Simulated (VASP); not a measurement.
# Fe (P6_3/mmc) in VASP: further runs

Runs on Fe. Level: PBE. Tasks: single point.

Everything below comes from runs of VASP 6.6.1. Logs are shortened: lines on timing, memory, paths and dates and some standing lists are left out, and cuts for length are marked.

## Step 1: The cell of the first run

It takes space group P6_3/mmc (No. 194, hexagonal). The conventional cell has a = 2.482 Å, b = 2.482 Å, c = 3.917 Å, α = 90.00°, β = 90.00°, γ = 120.00°. Within 3.2 Å of Fe (site symmetry -6m2) lie 12 Fe at 2.43 to 2.48 Å.

This isn't the form of Fe at room conditions, which is bcc.

## Step 2: Single point, PBE, collinear spin, ferromagnetic start

File INCAR:

```
SYSTEM = Fe
PREC = Accurate
ENCUT = 690
EDIFF = 1E-6
ISMEAR = -1
SIGMA = 0.05
LREAL = .FALSE.
LASPH = .TRUE.
NELM = 200
ALGO = Normal
ISIF = 2
LWAVE = .FALSE.
LCHARG = .TRUE.
ISPIN = 2
MAGMOM = 3 3
LORBIT = 11
LMAXMIX = 4
GGA = PE
LELF = .TRUE.
LVHAR = .TRUE.
NBANDS = 27
GGA_COMPAT = .FALSE.
```

File KPOINTS:

```
Automatic mesh
0
G
  12 12 7
  0 0 0
```

File POSCAR:

```
Fe
1.0
    2.4818982858      0.0000000000      0.0000000000
   -1.2409491429      2.1493869651      0.0000000000
    0.0000000000      0.0000000000      3.9172856485
Fe
2
Direct
    0.6666666667      0.3333333333      0.7500000000
    0.3333333333      0.6666666667      0.2500000000
```

Potentials or basis: VASP PAW PBE potentials, release 64 (Fe_sv).

Launch:

```bash
> cat potpaw_PBE.64/Fe_sv/POTCAR > POTCAR
> mpirun -np 1 vasp_std > vasp.out
```

OUTCAR:

```text
SYSTEM = Fe
   PREC = Accurate
   ENCUT = 690
   EDIFF = 1E-6
   ISMEAR = -1
   LREAL = .FALSE.
   LASPH = .TRUE.
   NELM = 200
   ISIF = 2
   ISPIN = 2
   LORBIT = 11
   GGA = PE

 ion  position               nearest neighbor table
   1  0.667  0.333  0.750-   2 2.43   2 2.43   2 2.43   2 2.43   2 2.43   2 2.43
   2  0.333  0.667  0.250-   1 2.43   1 2.43   1 2.43   1 2.43   1 2.43   1 2.43

  LATTYP: Found a hexagonal cell.
 ALAT       =     2.4818982858
 C/A-ratio  =     1.5783425416

  Lattice vectors:

 A1 = (   2.4818982858,   0.0000000000,   0.0000000000)
 A2 = (  -1.2409491429,   2.1493869651,   0.0000000000)
 A3 = (   0.0000000000,   0.0000000000,   3.9172856485)

Analysis of symmetry for initial positions (statically):
=====================================================================
 Subroutine PRICEL returns:
 Original cell was already a primitive cell.

 Routine SETGRP: Setting up the symmetry group for a
 hexagonal supercell.

 Subroutine GETGRP returns: Found 24 space group operations
 (whereof 12 operations were pure point group operations)
 out of a pool of 24 trial point group operations.

The static configuration has the point symmetry D_3d.
 The point group associated with its full space group is D_6h.

Analysis of symmetry for dynamics (positions and initial velocities):
=====================================================================
 Subroutine PRICEL returns:
 Original cell was already a primitive cell.

 Routine SETGRP: Setting up the symmetry group for a
 hexagonal supercell.

 Subroutine GETGRP returns: Found 24 space group operations
 (whereof 12 operations were pure point group operations)
 out of a pool of 24 trial point group operations.

The dynamic configuration has the point symmetry D_3d.
 The point group associated with its full space group is D_6h.

Analysis of structural, dynamic, and magnetic symmetry:
=====================================================================
 Subroutine PRICEL returns:
 Original cell was already a primitive cell.

 Routine SETGRP: Setting up the symmetry group for a
 hexagonal supercell.

 Subroutine GETGRP returns: Found 24 space group operations
 (whereof 12 operations were pure point group operations)
 out of a pool of 24 trial point group operations.

The overall configuration has the point symmetry D_3d.
 The point group associated with its full space group is D_6h.

 Subroutine INISYM returns: Found 24 space group operations
 (whereof 12 operations are pure point group operations),
 and found     1 'primitive' translations

----------------------------------------------------------------------------------------

                                     Primitive cell

  volume of cell :      20.8970

  direct lattice vectors                    reciprocal lattice vectors
     2.481898286  0.000000000  0.000000000     0.402917398  0.232624468  0.000000000
    -1.240949143  2.149386965  0.000000000     0.000000000  0.465248937  0.000000000
     0.000000000  0.000000000  3.917285649     0.000000000  0.000000000  0.255278805

  length of vectors
     2.481898286  2.481898286  3.917285649     0.465248937  0.465248937  0.255278805

  position of ions in fractional coordinates (direct lattice)
     0.666666667  0.333333333  0.750000000
     0.333333333  0.666666667  0.250000000

  ion indices of the primitive-cell ions
   primitive index   ion index
                 1           1
                 2           2

----------------------------------------------------------------------------------------

 KPOINTS: Automatic mesh

Automatic generation of k-mesh.
 Grid dimensions read from file:
 generate k-points for:   12   12    7

 Generating k-lattice:

  Cartesian coordinates                     Fractional coordinates (reciprocal lattice)
     0.033576450  0.019385372  0.000000000     0.083333333 -0.000000000  0.000000000
     0.000000000  0.038770745  0.000000000     0.000000000  0.083333333  0.000000000
     0.000000000  0.000000000  0.036468401     0.000000000  0.000000000  0.142857143

  Length of vectors
     0.038770745  0.038770745  0.036468401

  Shift w.r.t. Gamma in fractional coordinates (k-lattice)
     0.000000000  0.000000000  0.000000000

 Subroutine IBZKPT returns following result:
 ===========================================

 Found     76 irreducible k-points:

 Following reciprocal coordinates:
            Coordinates               Weight
  0.000000  0.000000  0.000000      1.000000
  0.083333 -0.000000  0.000000      6.000000
  0.166667  0.000000  0.000000      6.000000
  0.250000  0.000000  0.000000      6.000000
  0.333333  0.000000  0.000000      6.000000
  0.416667  0.000000  0.000000      6.000000
[... 16 lines left out ...]
  0.250000  0.000000  0.142857     12.000000
  0.333333  0.000000  0.142857     12.000000
 [... further k-points ...]
   k-points           NKPTS =     76   k-points in BZ     NKDIM =     76   number of bands    NBANDS=     27
   number of dos      NEDOS =    301   number of ions     NIONS =      2
   total plane-waves  NPLWV =  20736
   dimension x,y,z NGX =    24 NGY =   24 NGZ =   36
   dimension x,y,z NGXF=    48 NGYF=   48 NGZF=   72
   ions per type =               2
   NGX,Y,Z   is equivalent  to a cutoff of  16.08, 16.08, 15.28 a.u.
   NGXF,Y,Z  is equivalent  to a cutoff of  32.15, 32.15, 30.56 a.u.
 SYSTEM =  Fe
   PREC   = accura    normal or accurate (medium, high low for compatibility)
   ISTART =      0    job   : 0-new  1-cont  2-samecut
   ICHARG =      2    charge: 1-file 2-atom 10-const
   ISPIN  =      2    spin polarized calculation?
   LNONCOLLINEAR =      F non collinear calculations
   LSORBIT =      F    spin-orbit coupling
   LASPH  =      T    aspherical Exc in radial PAW
   ENCUT  =  690.0 eV  50.71 Ry    7.12 a.u.   5.32  5.32  8.39*2*pi/ulx,y,z
   NELM   =    200;   NELMIN=  2; NELMDL= -5     # of ELM steps
   EDIFF  = 0.1E-05   stopping-criterion for ELM
   LREAL  =      F    real-space projection
   EDIFFG = 0.1E-04   stopping-criterion for IOM
   NSW    =      0    number of steps for IOM
   IBRION =     -1    ionic relax: 0-MD 1-quasi-New 2-CG
   NFREE  =      0    steps in history (QN), initial steepest desc. (CG)
   ISIF   =      2    stress and relaxation
   ISYM   =      2    0-nonsym 1-usesym 2-fastsym
   POTIM  = 0.5000    time-step for ionic-motion
   TEBEG  =    0.0;   TEEND  =   0.0 temperature during run
   PSTRESS=    0.0 pullay stress
   NELECT =      32.0000    total number of electrons
   NUPDOWN=      -1.0000    fix difference up-down
   EMIN   =  10.00;   EMAX   =-10.00  energy-range for DOS
   EFERMI =   0.00;   METHOD = LEGACY
   ISMEAR =    -1;   SIGMA  =   0.05  broadening in eV -4-tet -1-fermi 0-gaus
   EFERMI_NEDOS =   21; number of points for ismear=-14 and -15
   IALGO  =     38    algorithm
   IMIX   =      4    mixing-type and parameters
     AMIX     =   0.40;   BMIX     =  1.00
     AMIX_MAG =   1.60;   BMIX_MAG =  1.00
  volume/ion in A,a.u.               =      10.45        70.51
  Fermi-wavevector in a.u.,A,eV,Ry     =   1.886964  3.565844 48.445340  3.560632
  Thomas-Fermi vector in A             =   2.929110
   LORBIT       =     11    0 simple, 1 ext, 2 COOP (PROOUT), +10 PAW based schemes
   GGA     = PE    functional components
   LHFCALC =     F    Hartree Fock is set to
   AEXX    =    0.0000 exact exchange contribution
   IVDW    =     0    specifies the selected vdW correction
   LEPSILON=     F    determine dielectric tensor
   LRPA    =     F    only Hartree local field effects (RPA)
 spin polarized calculation
  energy-cutoff  :      690.00
  volume of cell :       20.90
 maximum number of plane-waves:       876
 NGX is ok and might be reduce to    24

 number of electron      31.9999998 magnetization       0.0024128

 number of electron      31.9999998 magnetization      -0.0029715

 Free energy of the ion-electron system (eV)
  ---------------------------------------------------
  ext. energy  EPLUGINS =         0.00000000
  ---------------------------------------------------
  free energy    TOTEN  =       -16.56546639 eV

  energy without entropy =      -16.54418444  energy(sigma->0) =      -16.55482542

 E-fermi :  13.5023     XC(G=0): -14.2820

 val. band max:       13.4927118360   @ k =   0.3333   0.3333   0.2857
 cond. band min:      13.5038880562   @ k =   0.4167   0.0833   0.4286
 fundamental gap:      0.0111762202
 Fermi energy:        13.5023494932

 spin component 1

 k-point     1 :       0.0000    0.0000    0.0000
  band No.  band energies     occupation
      1     -73.7375      1.00000
      2     -73.6152      1.00000
      3     -40.0563      1.00000
      4     -39.5523      1.00000
      5     -39.5523      1.00000
      6     -39.4615      1.00000
[... 19 lines left out ...]
     26      39.0340      0.00000
     27      39.9227      0.00000
[... 661 lines left out ...]
 k-point    24 :       0.3333    0.0000    0.1429
  band No.  band energies     occupation
      1     -73.6619      1.00000
      2     -73.5986      1.00000
      3     -39.9186      1.00000
      4     -39.7991      1.00000
      5     -39.7595      1.00000
      6     -39.6372      1.00000
[... 19 lines left out ...]
     26      36.6103      0.00000
     27      38.0568      0.00000

 [... further k-points ...]

 spin component 2

 k-point     1 :       0.0000    0.0000    0.0000
  band No.  band energies     occupation
      1     -73.7393      1.00000
      2     -73.6170      1.00000
      3     -40.0582      1.00000
      4     -39.5540      1.00000
      5     -39.5540      1.00000
      6     -39.4632      1.00000
[... 19 lines left out ...]
     26      39.0339      0.00000
     27      39.9222      0.00000
[... 661 lines left out ...]
 k-point    24 :       0.3333    0.0000    0.1429
  band No.  band energies     occupation
      1     -73.6637      1.00000
      2     -73.6004      1.00000
      3     -39.9204      1.00000
      4     -39.8009      1.00000
      5     -39.7612      1.00000
      6     -39.6389      1.00000
[... 19 lines left out ...]
     26      36.6101      0.00000
     27      38.0563      0.00000

 [... further k-points ...]
[... 5 lines left out ...]
  --------------------------------------------------------------------------------------
  -------------------------------------------------------------------------------------
  Total       -1.1279226     -1.1279226     -0.9837129     -0.0000000      0.0000000      0.0000000
  in kB      -86.4780835    -86.4780835    -75.4214955     -0.0000000      0.0000000      0.0000000
  external PRESSURE =     -82.7925541 kB  Pullay stress =       0.0000000 kB

 VOLUME and BASIS-vectors are now :
 -----------------------------------------------------------------------------
  energy-cutoff  :      690.00
  volume of cell :       20.90
      direct lattice vectors                 reciprocal lattice vectors
     2.481898286  0.000000000  0.000000000     0.402917398  0.232624468  0.000000000
    -1.240949143  2.149386965  0.000000000     0.000000000  0.465248937  0.000000000
     0.000000000  0.000000000  3.917285649     0.000000000  0.000000000  0.255278805

 POSITION                                       TOTAL-FORCE (eV/Angst)
 -----------------------------------------------------------------------------------
      1.24095      0.71646      2.93796        -0.000000      0.000000      0.000000
     -0.00000      1.43292      0.97932         0.000000      0.000000      0.000000
 -----------------------------------------------------------------------------------
    total drift:                               -0.000000      0.000000     -0.000000

  FREE ENERGIE OF THE ION-ELECTRON SYSTEM (eV)
  ---------------------------------------------------
  free  energy   TOTEN  =       -16.5654663929 eV

  energy  without entropy=      -16.5441844382  energy(sigma->0) =      -16.55482542

 total charge

# of ion       s       p       d       tot
------------------------------------------
    1        2.201   6.051   5.532  13.784
    2        2.201   6.051   5.532  13.784
--------------------------------------------------
tot          4.403  12.102  11.064  27.568

 magnetization (x)

# of ion       s       p       d       tot
------------------------------------------
    1        0.000  -0.000  -0.001  -0.001
    2        0.000  -0.000  -0.001  -0.001
--------------------------------------------------
tot          0.000  -0.000  -0.002  -0.002
```

Run time: 2 min. Hardware: 1 thread of Intel Xeon Platinum 8259CL at 2.50GHz (Skylake/Cascade Lake), shared host; peak memory 0.22 GiB.

What came out:

```
Free energy                                           : -16.5655 eV
Pressure                                              : -8.3 GPa
Band gap on the k mesh                                : zero (filled and empty bands overlap)
Net moment                                            : 0.00 μB per cell
Valence electrons inside the program's atomic spheres : Fe 13.78
```

Stress tensor (GPa, compression positive):
```
-8.65  0.00  0.00
 0.00 -8.65  0.00
 0.00  0.00 -7.54
```

Caveat: the cell stands under tension; the moments typed at the start vanished in this run.

## Step 3: Single point, PBE, collinear spin, ferromagnetic start

This run uses another cell than the first one, of 9.86 Å³/atom.

File INCAR:

```
ALGO     = Normal         # electronic algorithm
EDIFF    = 1E-6           # SCF threshold, eV
ENCUT    = 690            # plane-wave cutoff, eV
GGA      = PE             # functional
GGA_COMPAT= False        
ISIF     = 2              # what is computed and relaxed
ISMEAR   = 0              # smearing method
ISPIN    = 2              # spin polarisation
LASPH    = True           # aspherical terms in the spheres
LCHARG   = False          # write CHGCAR
LMAXMIX  = 4              # l up to which the mixer works
LORBIT   = 11             # projections on sites
LREAL    = False          # projectors in reciprocal space
LWAVE    = False          # write WAVECAR
MAGMOM   = 3 3            # initial moments
NBANDS   = 27             # bands
NELM     = 200            # most SCF steps
PREC     = Accurate       # precision mode
SIGMA    = 0.020999999999999998 # smearing width, eV
```

File KPOINTS:

```
k-points
0
Gamma
  12 12 7
```

File POSCAR:

```
Fe
1.0
    2.4341575853      0.0000000000      0.0000000000
   -1.2170787927      2.1080423057      0.0000000000
    0.0000000000      0.0000000000      3.8419344700
Fe
2
Direct
    0.6666666667      0.3333333333      0.7500000000
    0.3333333333      0.6666666667      0.2500000000
```

Potentials or basis: VASP PAW PBE potentials, release 64 (Fe_sv).

Launch:

```bash
> cat potpaw_PBE.64/Fe_sv/POTCAR > POTCAR
> mpirun -np 1 vasp_std > vasp.out
```

Run time: 3.2 min. Hardware: 1 thread of Intel Xeon Platinum 8259CL at 2.50GHz (Skylake/Cascade Lake), shared host; peak memory 0.22 GiB.

The run converged. Its results:

| Item | Value |
| --- | --- |
| Free energy | -16.5503 eV |
| Pressure | 8.5 GPa |
| Band gap on the k mesh | zero (filled and empty bands overlap) |
| Net moment | 0.00 μB per cell |
| Valence electrons inside the program's atomic spheres | Fe 13.83 |

Stress tensor (GPa, compression positive):
```
 7.78  0.00  0.00
 0.00  7.78  0.00
 0.00  0.00 10.05
```

Levels at points of the mesh, in eV from the Fermi level:
Spin up:
| k point | band 14 | band 15 | band 16 | band 17 | band 18 | band 19 |
| --- | --- | --- | --- | --- | --- | --- |
| (0.00, 0.00, 0.00) | -1.28 | -1.28 | -0.93 | -0.93 | 0.41 | 0.72 |
| (0.50, 0.00, 0.00) | -1.64 | -1.15 | 0.83 | 1.07 | 1.12 | 2.74 |
Spin down:
```csv
k point,band 12,band 13,band 14,band 15,band 16,band 17,band 18,band 19,band 20,band 21
"(0.00, 0.00, 0.00)",-1.78,-1.63,-1.28,-1.28,-0.93,-0.93,0.41,0.72,0.72,9.08
"(0.50, 0.00, 0.00)",-2.24,-2.10,-1.64,-1.15,0.83,1.07,1.12,2.74,4.94,11.47
```

Caveat: the cell stands under pressure; the moments typed at the start vanished in this run.

The gap in the log of VASP goes by the Fermi energy; the results here count the filled bands.